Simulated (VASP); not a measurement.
# SiO2 (P1) in VASP: single point with PBE

Aim: the single point of SiO2 with PBE.

Program: VASP 6.6.1. These are calculated values, not measurements. Logs are shortened: lines on timing, memory, paths and dates and some standing lists are left out, and cuts for length are marked.

## 1. The cell of the first run

The typed cell holds 9 atoms: a = 4.941 Å, b = 5.043 Å, c = 5.623 Å, α = 90.97°, β = 89.50°, γ = 119.30°.

## 2. Single point, PBE (atoms moved at random and the cell strained at random)

File INCAR:

```
SYSTEM = SiO2
PREC = Accurate
ENCUT = 520
EDIFF = 1E-7
ISMEAR = 0
SIGMA = 0.02
LREAL = .False.
LASPH = .True.
NELM = 100
ALGO = Normal
ISIF = 2
LWAVE = .False.
LCHARG = .False.
GGA = PE
NBANDS = 34
```

File KPOINTS:

```
Automatic mesh
0
Gamma
  6 6 4
  0 0 0
```

File POSCAR:

```
SiO2
1.0
    4.9414362900      0.0017556296      0.0217624014
   -2.4691977252      4.3969673079     -0.0430083332
    0.0238301798     -0.0406220501      5.6226545931
Si O
3 6
Direct
    0.0157190752      0.4910415530      0.3370872053
    0.5306081036      0.5017423402      0.6810252178
    0.5109991829     -0.0141368192     -0.0003955015
    0.6035022957      0.7895071525      0.8279628815
    0.8008572412      0.5668759062      0.5059419357
    0.7834335528      0.2076855126      0.1690302533
    0.3938299317      0.1880652067      0.8367418213
    0.2088984672      0.4324096912      0.4846871167
    0.2211813280      0.8080763914      0.1666308723
```

Potentials or basis: VASP PAW PBE potentials, release 64 (Si, O).

Command:

```
> cat potpaw_PBE.64/Si/POTCAR potpaw_PBE.64/O/POTCAR > POTCAR
> mpirun -np 1 vasp_std > vasp.out
```

OUTCAR:

```text
SYSTEM = SiO2
   PREC = Accurate
   ENCUT = 520
   EDIFF = 1E-7
   ISMEAR = 0
   LREAL = .False.
   LASPH = .True.
   NELM = 100
   ISIF = 2
   GGA = PE

 ion  position               nearest neighbor table
   1  0.016  0.491  0.337-   8 1.41   5 1.59   6 1.62   9 1.72   2 3.09
   2  0.531  0.502  0.681-   4 1.54   5 1.56   7 1.65   8 1.83   3 3.04   1 3.09   3 3.15
   3  0.511  0.986  1.000-   6 1.58   9 1.58   4 1.59   7 1.68   2 3.04   2 3.15
   4  0.604  0.790  0.828-   2 1.54   3 1.59
   5  0.801  0.567  0.506-   2 1.56   1 1.59
   6  0.783  0.208  0.169-   3 1.58   1 1.62
   7  0.394  0.188  0.837-   2 1.65   3 1.68
   8  0.209  0.432  0.485-   1 1.41   2 1.83
   9  0.221  0.808  0.167-   3 1.58   1 1.72

  LATTYP: Found a triclinic cell.
 ALAT       =     4.9414845231
 B/A-ratio  =     1.7446778183
 C/A-ratio  =     1.1378871680
 COS(alpha) =     0.0000168469
 COS(beta)  =     0.0086393533
 COS(gamma) =     0.8600987703

  Lattice vectors:

 A1 = (   4.9414362900,   0.0017556296,   0.0217624014)
 A2 = (   7.4136748548,   4.4004785671,   0.0005164696)
 A3 = (   0.0238301798,  -0.0406220501,   5.6226545931)

Analysis of symmetry for initial positions (statically):
=====================================================================
 Subroutine PRICEL returns:
 Original cell was already a primitive cell.

 Routine SETGRP: Setting up the symmetry group for a
 triclinic supercell.

 Subroutine GETGRP returns: Found  1 space group operations
 (whereof  1 operations were pure point group operations)
 out of a pool of  2 trial point group operations.

The static configuration has the point symmetry C_1 .

Analysis of symmetry for dynamics (positions and initial velocities):
=====================================================================
 Subroutine PRICEL returns:
 Original cell was already a primitive cell.

 Routine SETGRP: Setting up the symmetry group for a
 triclinic supercell.

 Subroutine GETGRP returns: Found  1 space group operations
 (whereof  1 operations were pure point group operations)
 out of a pool of  2 trial point group operations.

The dynamic configuration has the point symmetry C_1 .

 Subroutine INISYM returns: Found  1 space group operations
 (whereof  1 operations are pure point group operations),
 and found     1 'primitive' translations

----------------------------------------------------------------------------------------

                                     Primitive cell

  volume of cell :     122.1809

  direct lattice vectors                    reciprocal lattice vectors
     4.941436290  0.001755630  0.021762401     0.202330104  0.113621827 -0.000036639
    -2.469197725  4.396967308 -0.043008333    -0.000088028  0.227396122  0.001643244
     0.023830180 -0.040622050  5.622654593    -0.000783789  0.001299608  0.177864646

  length of vectors
     4.941484523  5.043025742  5.622851830     0.232050408  0.227402076  0.177871121

  position of ions in fractional coordinates (direct lattice)
     0.015719075  0.491041553  0.337087205
     0.530608104  0.501742340  0.681025218
     0.510999183  0.985863181  0.999604498
     0.603502296  0.789507153  0.827962881
     0.800857241  0.566875906  0.505941936
     0.783433553  0.207685513  0.169030253
     0.393829932  0.188065207  0.836741821
     0.208898467  0.432409691  0.484687117
     0.221181328  0.808076391  0.166630872

  ion indices of the primitive-cell ions
   primitive index   ion index
                 1           1
                 2           2
                 3           3
                 4           4
                 5           5
                 6           6
                 7           7
                 8           8
                 9           9

----------------------------------------------------------------------------------------

 KPOINTS: Automatic mesh

Automatic generation of k-mesh.
 Grid dimensions read from file:
 generate k-points for:    6    6    4

 Generating k-lattice:

  Cartesian coordinates                     Fractional coordinates (reciprocal lattice)
     0.033721684  0.018936971 -0.000006107     0.166666667 -0.000000000  0.000000000
    -0.000014671  0.037899354  0.000273874    -0.000000000  0.166666667  0.000000000
    -0.000195947  0.000324902  0.044466162    -0.000000000  0.000000000  0.250000000

  Length of vectors
     0.038675068  0.037900346  0.044467780

  Shift w.r.t. Gamma in fractional coordinates (k-lattice)
     0.000000000  0.000000000  0.000000000

 Subroutine IBZKPT returns following result:
 ===========================================

 Found     76 irreducible k-points:

 Following reciprocal coordinates:
            Coordinates               Weight
  0.000000  0.000000  0.000000      1.000000
  0.166667  0.000000 -0.000000      2.000000
  0.333333  0.000000  0.000000      2.000000
  0.500000  0.000000 -0.000000      1.000000
  0.000000  0.166667 -0.000000      2.000000
  0.166667  0.166667  0.000000      2.000000
[... 16 lines left out ...]
  0.333333 -0.000000  0.250000      2.000000
  0.500000 -0.000000  0.250000      2.000000
 [... further k-points ...]
   k-points           NKPTS =     76   k-points in BZ     NKDIM =     76   number of bands    NBANDS=     34
   number of dos      NEDOS =    301   number of ions     NIONS =      9
   total plane-waves  NPLWV =  67200
   dimension x,y,z NGX =    40 NGY =   40 NGZ =   42
   dimension x,y,z NGXF=    80 NGYF=   80 NGZF=   84
   ions per type =               3   6
   NGX,Y,Z   is equivalent  to a cutoff of  13.46, 13.19, 12.42 a.u.
   NGXF,Y,Z  is equivalent  to a cutoff of  26.91, 26.37, 24.84 a.u.
 SYSTEM =  SiO2
   PREC   = accura    normal or accurate (medium, high low for compatibility)
   ISTART =      0    job   : 0-new  1-cont  2-samecut
   ICHARG =      2    charge: 1-file 2-atom 10-const
   ISPIN  =      1    spin polarized calculation?
   LNONCOLLINEAR =      F non collinear calculations
   LSORBIT =      F    spin-orbit coupling
   LASPH  =      T    aspherical Exc in radial PAW
   ENCUT  =  520.0 eV  38.22 Ry    6.18 a.u.   9.19  9.38 10.45*2*pi/ulx,y,z
   NELM   =    100;   NELMIN=  2; NELMDL= -5     # of ELM steps
   EDIFF  = 0.1E-06   stopping-criterion for ELM
   LREAL  =      F    real-space projection
   EDIFFG = 0.1E-05   stopping-criterion for IOM
   NSW    =      0    number of steps for IOM
   IBRION =     -1    ionic relax: 0-MD 1-quasi-New 2-CG
   NFREE  =      0    steps in history (QN), initial steepest desc. (CG)
   ISIF   =      2    stress and relaxation
   ISYM   =      2    0-nonsym 1-usesym 2-fastsym
   POTIM  = 0.5000    time-step for ionic-motion
   TEBEG  =    0.0;   TEEND  =   0.0 temperature during run
   PSTRESS=    0.0 pullay stress
   NELECT =      48.0000    total number of electrons
   NUPDOWN=      -1.0000    fix difference up-down
   EMIN   =  10.00;   EMAX   =-10.00  energy-range for DOS
   EFERMI =   0.00;   METHOD = LEGACY
   ISMEAR =     0;   SIGMA  =   0.02  broadening in eV -4-tet -1-fermi 0-gaus
   EFERMI_NEDOS =   21; number of points for ismear=-14 and -15
   IALGO  =     38    algorithm
   IMIX   =      4    mixing-type and parameters
     AMIX     =   0.40;   BMIX     =  1.00
     AMIX_MAG =   1.60;   BMIX_MAG =  1.00
  volume/ion in A,a.u.               =      13.58        91.61
  Fermi-wavevector in a.u.,A,eV,Ry     =   1.199004  2.265790 19.559891  1.437611
  Thomas-Fermi vector in A             =   2.334878
   LORBIT       =      0    0 simple, 1 ext, 2 COOP (PROOUT), +10 PAW based schemes
   GGA     = PE    functional components
   LHFCALC =     F    Hartree Fock is set to
   AEXX    =    0.0000 exact exchange contribution
   IVDW    =     0    specifies the selected vdW correction
   LEPSILON=     F    determine dielectric tensor
   LRPA    =     F    only Hartree local field effects (RPA)
 non-spin polarized calculation
 Gauss-broadening in eV      SIGMA  =   0.02
  energy-cutoff  :      520.00
  volume of cell :      122.18
 maximum number of plane-waves:      3306
 NGX is ok and might be reduce to    40
   NGX = 19   NGY = 19   NGZ = 21

 number of electron      48.0000004 magnetization

 Free energy of the ion-electron system (eV)
  ---------------------------------------------------
  ext. energy  EPLUGINS =         0.00000000
  ---------------------------------------------------
  free energy    TOTEN  =       -69.15682417 eV

  energy without entropy =      -69.15682417  energy(sigma->0) =      -69.15682417

 E-fermi :   0.9049     XC(G=0):  -8.7386

 val. band max:        0.7861822917   @ k =  -0.0000   0.0000   0.5000
 cond. band min:       6.1188037171   @ k =   0.0000   0.0000   0.0000
 fundamental gap:      5.3326214254
 Fermi energy:         0.9049326668

 k-point     1 :       0.0000    0.0000    0.0000
  band No.  band energies     occupation
      1     -19.0464      2.00000
      2     -17.9478      2.00000
      3     -17.3753      2.00000
      4     -16.8440      2.00000
      5     -16.6551      2.00000
      6     -16.3324      2.00000
[... 26 lines left out ...]
     33      12.9318      0.00000
     34      13.5765      0.00000

 k-point     2 :       0.1667    0.0000   -0.0000
  band No.  band energies     occupation
      1     -18.9875      2.00000
      2     -17.9662      2.00000
      3     -17.3642      2.00000
      4     -16.9399      2.00000
      5     -16.6340      2.00000
      6     -16.3529      2.00000
[... 26 lines left out ...]
     33      13.1589      0.00000
     34      13.6116      0.00000

 k-point     3 :       0.3333    0.0000    0.0000
  band No.  band energies     occupation
      1     -18.8462      2.00000
      2     -18.0254      2.00000
      3     -17.3430      2.00000
      4     -17.1042      2.00000
      5     -16.6231      2.00000
      6     -16.3883      2.00000
[... 26 lines left out ...]
     33      12.8794      0.00000
     34      13.1196      0.00000
[... 704 lines left out ...]
 k-point    23 :       0.3333   -0.0000    0.2500
  band No.  band energies     occupation
      1     -18.7994      2.00000
      2     -18.1256      2.00000
      3     -17.2832      2.00000
      4     -17.1131      2.00000
      5     -16.6127      2.00000
      6     -16.3950      2.00000
[... 26 lines left out ...]
     33      12.4269      0.00000
     34      13.1175      0.00000

 k-point    24 :       0.5000   -0.0000    0.2500
  band No.  band energies     occupation
      1     -18.7385      2.00000
      2     -18.0888      2.00000
      3     -17.3442      2.00000
      4     -17.1685      2.00000
      5     -16.6488      2.00000
      6     -16.3877      2.00000
[... 26 lines left out ...]
     33      12.4652      0.00000
     34      12.6066      0.00000

 [... further k-points ...]
[... 5 lines left out ...]
  --------------------------------------------------------------------------------------
  -------------------------------------------------------------------------------------
  Total       14.3324301      3.2552796      7.9209287     -2.8129270      3.0072890      0.9085821
  in kB      187.9433533     42.6869801    103.8683520    -36.8863431     39.4350412     11.9143762
  external PRESSURE =     111.4995618 kB  Pullay stress =       0.0000000 kB

 VOLUME and BASIS-vectors are now :
 -----------------------------------------------------------------------------
  energy-cutoff  :      520.00
  volume of cell :      122.18
      direct lattice vectors                 reciprocal lattice vectors
     4.941436290  0.001755630  0.021762401     0.202330104  0.113621827 -0.000036639
    -2.469197725  4.396967308 -0.043008333    -0.000088028  0.227396122  0.001643244
     0.023830180 -0.040622050  5.622654593    -0.000783789  0.001299608  0.177864646

 POSITION                                       TOTAL-FORCE (eV/Angst)
 -----------------------------------------------------------------------------------
     -1.12677      2.14543      1.87455        -7.191001      3.257597     -7.535639
      1.39929      2.17941      3.81914        -2.698230     -4.070098     -2.209310
      0.11460      4.29510      5.58915        -2.144331      1.684972     -0.431315
      1.05245      3.43886      4.63453        -0.040891      1.571019      1.082527
      2.56971      2.47339      2.83778        -0.316660      0.799370     -0.140063
      3.36250      0.90770      0.95852         1.336860      0.815374      0.072619
      1.50166      0.79362      4.70519         0.780210      0.795142     -0.551222
     -0.02390      1.88197      2.71118        11.426892     -1.882246      8.253187
     -0.89838      3.54670      0.90697        -1.152850     -2.971130      1.459216
 -----------------------------------------------------------------------------------
    total drift:                                0.000491      0.000195      0.000874

  FREE ENERGIE OF THE ION-ELECTRON SYSTEM (eV)
  ---------------------------------------------------
  free  energy   TOTEN  =       -69.1568241708 eV

  energy  without entropy=      -69.1568241708  energy(sigma->0) =      -69.15682417
```

Run time: 5.7 min. Hardware: 1 thread of AMD EPYC 7R43 (Zen 3), shared host; peak memory 0.34 GiB.

Results:

- Free energy: -69.1568 eV
- Pressure: 11.1 GPa
- Largest force: 14.221 eV/Å
- Band gap on the k mesh: 5.33 eV (least direct gap 5.49 eV)

Forces on the atoms (eV/Å):
```
Si  -7.191  3.258 -7.536
Si  -2.698 -4.070 -2.209
Si  -2.144  1.685 -0.431
O   -0.041  1.571  1.083
O   -0.317  0.799 -0.140
O    1.337  0.815  0.073
O    0.780  0.795 -0.551
O   11.427 -1.882  8.253
O   -1.153 -2.971  1.459
```

Stress tensor (GPa, compression positive):
```
18.79 -3.69  1.19
-3.69  4.27  3.94
 1.19  3.94 10.39
```

Levels at points of the mesh, in eV from the valence-band top:
| k point | band 22 | band 23 | band 24 | band 25 | band 26 | band 27 |
| --- | --- | --- | --- | --- | --- | --- |
| (0.00, 0.00, 0.00) | -0.73 | -0.56 | -0.16 | 5.33 | 8.38 | 8.68 |
| (0.50, 0.00, 0.00) | -0.98 | -0.60 | -0.23 | 7.24 | 8.12 | 9.11 |
| (0.00, 0.50, 0.00) | -1.08 | -0.47 | -0.18 | 7.45 | 8.30 | 8.68 |
| (0.50, 0.50, 0.00) | -0.98 | -0.53 | -0.03 | 7.35 | 8.06 | 8.90 |
| (0.00, 0.00, 0.50) | -0.52 | -0.25 | 0.00 | 6.76 | 7.42 | 8.29 |
| (0.50, 0.00, 0.50) | -0.88 | -0.77 | -0.68 | 7.73 | 8.73 | 8.93 |
| (0.00, 0.50, 0.50) | -1.00 | -0.67 | -0.43 | 8.17 | 8.52 | 8.61 |
| (0.50, 0.50, 0.50) | -0.86 | -0.72 | -0.18 | 8.32 | 8.33 | 8.48 |

Caveat: the cell differs from its parent crystal (atoms moved at random and the cell strained at random); the cell stands under pressure; forces of over 1 eV/Å act on the atoms, so gaps and moduli don't describe the material at rest.
